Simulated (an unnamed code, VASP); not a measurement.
One calculation of TiBe2, two programs

```
Ti Be
1.0
     0.00000    3.14880    3.14880
     3.14880    0.00000    3.14880
     3.14880    3.14880    0.00000
Ti Be
2 4
Direct
  0.12500 0.12500 0.12500
  0.87500 0.87500 0.87500
  0.50000 0.50000 0.50000
  0.50000 0.50000 0.00000
  0.50000 0.00000 0.50000
  0.00000 0.50000 0.50000
```

Alike in both runs: task single point; functional LDA; k mesh 9 × 9 × 9; occupations fermi-dirac, width 0.05 eV; no spin polarisation.

|  | VASP | unnamed code |
| --- | --- | --- |
| version | VASP 6.6.1 | unnamed code |
| potentials or method | VASP PAW LDA potentials, release 64 (Ti_sv, Be), cutoff 520 eV | all-electron LAPW, scalar-relativistic |

```tsv
	VASP	unnamed code	unnamed code less VASP
pressure (GPa)	0.4	0.0	-0.46
```

LDA's correlation is that of Perdew and Zunger in VASP and of Perdew and Wang (1992) in the unnamed code. The unnamed code ran all-electron here, and VASP with PAW potentials.

Time and hardware:

|  | VASP | unnamed code |
| --- | --- | --- |
| wall time | not given | 9.5 s |
| run on | 1 core | 2 threads |
| processor | AMD EPYC 7R43 (Zen 3) | Intel Xeon 6975P-C (Granite Rapids) |
| launch command | `mpirun -np 1 vasp_std > vasp.out` | `dft run input.yaml --threads 2 --pin off --max-ram 5120MiB --backend cpu --events-out ev --progress --plain --runs-dir out` |

Each time is that of a single run on a shared host, so it is rough. A time includes anything else that the run computed. The unnamed code was a development build.
